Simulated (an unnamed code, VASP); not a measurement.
## BiP: VASP beside the unnamed code

```
CELL_PARAMETERS angstrom
4.55363 0.00000 0.00000
0.00000 3.99887 0.00000
0.00000 0.00000 29.75418
ATOMIC_POSITIONS crystal
P 0.02609 0.00000 0.35573
P 0.97391 0.00000 0.28283
Bi 0.41397 0.50000 0.36893
Bi 0.58603 0.50000 0.26963
```

Alike in both runs: task single point; functional PBE0; k mesh 4 × 4 × 1; no spin polarisation.

|  | VASP | unnamed code |
| --- | --- | --- |
| version | VASP 6.6.1 | unnamed code |
| potentials or method | VASP PAW PBE potentials, release 64 (P, Bi_d) | plane waves, PAW |
| plane-wave cutoff (eV) | 400 | 420 |
| occupations | gaussian, width 0.01 eV | fixed |
| valence electrons in the cell | 40 | 40 |

```tsv
	VASP	unnamed code	unnamed code less VASP
gap on the k mesh at the Fermi level (eV)	1.34	1.29	-0.048
rms of the force components (eV/Å)	0.143	0.139	-0.0036
```

The unnamed code's warnings: stress exchange threshold loose, stress scf threshold loose.

Neither program's run includes spin-orbit coupling.

How long it took:

- unnamed code: 78 s of wall time on 1 NVIDIA H100 GPU, with 2 threads of an AMD EPYC 7R13 (Zen 3).

Each run was timed once on a shared host, so it is rough. A run may also have computed things that aren't shown. The unnamed code was a development build.
